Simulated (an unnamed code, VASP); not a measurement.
**LaHg in VASP and in the unnamed code**

The input INCAR:

```
SYSTEM = LaHg
PREC = Accurate
ENCUT = 400
EDIFF = 1E-8
ISMEAR = -1
SIGMA = 0.05
LREAL = .False.
LASPH = .True.
NELM = 200
ALGO = Normal
ISIF = 2
LWAVE = .False.
LCHARG = .False.
LEFG = .True.
NBANDS = 18
GGA_COMPAT = .False.
LMAXMIX = 6
```

File KPOINTS:

```
regular mesh
0
Gamma
  9 9 9
  0 0 0
```

POSCAR

```
LaHg
1.0
    3.8640000000      0.0000000000      0.0000000000
    0.0000000000      3.8640000000      0.0000000000
    0.0000000000      0.0000000000      3.8640000000
La Hg
1 1
Direct
    0.5000000000      0.5000000000      0.5000000000
    0.0000000000      0.0000000000      0.0000000000
```

Input for the unnamed code:

```yaml
crystal:
  lattice:
    - [3.864, 0.0, 0.0]
    - [0.0, 3.864, 0.0]
    - [0.0, 0.0, 3.864]
  atoms:
    - { symbol: La, position: [0.5, 0.5, 0.5] }
    - { symbol: Hg, position: [0.0, 0.0, 0.0] }
kpoints:
  mp_grid: { grid: [9, 9, 9] }
scf:
  occupations: { method: fermi_dirac, width: 0.05 }
hamiltonian:
  xc: lda
  pseudopotentials: { kind: all_electron, datasets: crystal }
output:
  forces: true
  stress: true
  eigenvalues: true
  efg: { contact_densities: true }
```

Alike in both runs: task electric field gradients; functional LDA; k mesh 9 × 9 × 9; occupations fermi-dirac, width 0.05 eV; no spin polarisation.

|  | VASP | unnamed code |
| --- | --- | --- |
| version | VASP 6.6.1 | unnamed code |
| potentials or method | VASP PAW LDA potentials, release 64 (La, Hg), cutoff 400 eV | all-electron PAW with datasets made for the crystal, scalar-relativistic |

The unnamed code gave:

- pressure (GPa): -2.9

Problem. Which values does VASP return?

Solution. Pressure (GPa): -2.8.

LDA's correlation is that of Perdew and Zunger in VASP and of Perdew and Wang (1992) in the unnamed code. The unnamed code ran all-electron here, and VASP with PAW potentials.

Spin-orbit coupling is off throughout.

How long it took:

- unnamed code: 7.2 s of wall time on 1 thread of an Intel Xeon Platinum 8375C (Ice Lake), started by `dft run input.yaml --threads 1 --pin off --max-ram 2048MiB --backend cpu --events-out ev --progress --plain --runs-dir out`.

Each run was timed once on a host shared with other jobs, which can slow it. A time includes anything else that the run computed. The unnamed code was a development build.
